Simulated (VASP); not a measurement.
Write the native input for VASP 6.6.1 that does the following.

| Quantity | Value |
| --- | --- |
| Task | single point |
| Functional | PBE |
| Potentials or basis | VASP PAW PBE potentials, release 64 (Na_pv, H) |
| Cutoff | 500 eV |
| k mesh | 10 × 10 × 10 |
| Occupations | gaussian, width 0.02 eV |
| Spin | no spin polarisation |
| Dipole correction | no |
| Further INCAR settings | ALGO = Normal; EDIFF = 1e-06; NBANDS = 11 |

The structure of NaH lies in POSCAR:

```
NaH
1.0
    3.0897821273      0.0000000000      0.0000000000
    0.0000000000      3.0897821273      0.0000000000
    0.0000000000      0.0000000000      3.0897821273
Na H
1 1
Direct
    0.0000000000      0.0000000000      0.0000000000
    0.5000000000      0.5000000000      0.5000000000
```

This cell differs from its parent crystal: Cs replaced by Na, lengths x 0.830, strained.

One way to write it, as run:

INCAR

```
SYSTEM = NaH
PREC     = Accurate       ! precision mode
ENCUT    = 500            ! plane-wave cutoff, eV
EDIFF    = 1E-6           ! SCF threshold, eV
ISMEAR   = 0              ! smearing method
SIGMA    = 0.02           ! smearing width, eV
LREAL    = .False.        ! projectors in reciprocal space
LASPH    = .True.         ! aspherical terms in the spheres
NELM     = 120            ! most SCF steps
ALGO     = Normal         ! electronic algorithm
ISIF     = 2              ! what is computed and relaxed
LWAVE    = .False.        ! write WAVECAR
LCHARG   = .False.        ! write CHGCAR
GGA      = PE             ! functional
NBANDS   = 11             ! bands
GGA_COMPAT= .False.
```

KPOINTS

```
regular mesh
0
Gamma
  10 10 10
  0 0 0
```

Potentials or basis: VASP PAW PBE potentials, release 64 (Na_pv, H).

Command:

```console
$ cat potpaw_PBE.64/Na_pv/POTCAR potpaw_PBE.64/H/POTCAR > POTCAR
$ mpirun -np 1 vasp_std > vasp.out
```

It gave:

```yaml
Pressure: -2.4 GPa
Band_gap_on_the_k_mesh: 1.03 eV (least direct gap 4.06 eV)
```

Caveat: the cell differs from its parent crystal (Cs replaced by Na, lengths x 0.830, strained).

It took 13 s on 1 thread of Intel(R) Xeon(R) Platinum 8259CL CPU @ 2.50GHz (Skylake/Cascade Lake) (shared host), peak memory 0.14 GiB.
